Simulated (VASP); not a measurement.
PIr2, 3 atoms in the cell. It takes space group Fm-3m (No. 225, cubic). The conventional cell has a = 5.535 Å, b = 5.535 Å, c = 5.535 Å, α = 90.00°, β = 90.00°, γ = 90.00°. Within 3.2 Å of P (site symmetry m-3m) lie 8 Ir at 2.40 Å. Ir (site symmetry -43m) has 4 P at 2.40 Å and 6 Ir at 2.77 Å within 3.2 Å. 

- Program: VASP 6.6.1
- Task: single point
- Functional: PBEsol
- Potentials or basis: VASP PAW PBE potentials, release 64 (P, Ir)
- Cutoff: 500 eV
- k mesh: 8 × 8 × 8
- Occupations: fermi-dirac, width 0.0816 eV
- Spin: no spin polarisation
- Dipole correction: no
- Further INCAR settings: ALGO = Normal; EDIFF = 1e-06; NBANDS = 18

Potentials or basis: VASP PAW PBE potentials, release 64 (P, Ir).

Launch:

```console
$ cat potpaw_PBE.64/P/POTCAR potpaw_PBE.64/Ir/POTCAR > POTCAR
$ mpirun -np 1 vasp_std > vasp.out
```

Hardware: 1 thread of Intel Xeon 8481C (shared host).

Problem. How long does it take, and how much memory?

Solution. Wall time 14 s on 1 thread of Intel Xeon 8481C (shared host), peak memory 0.18 GiB. Counts: scf iterations 13, k points 29.
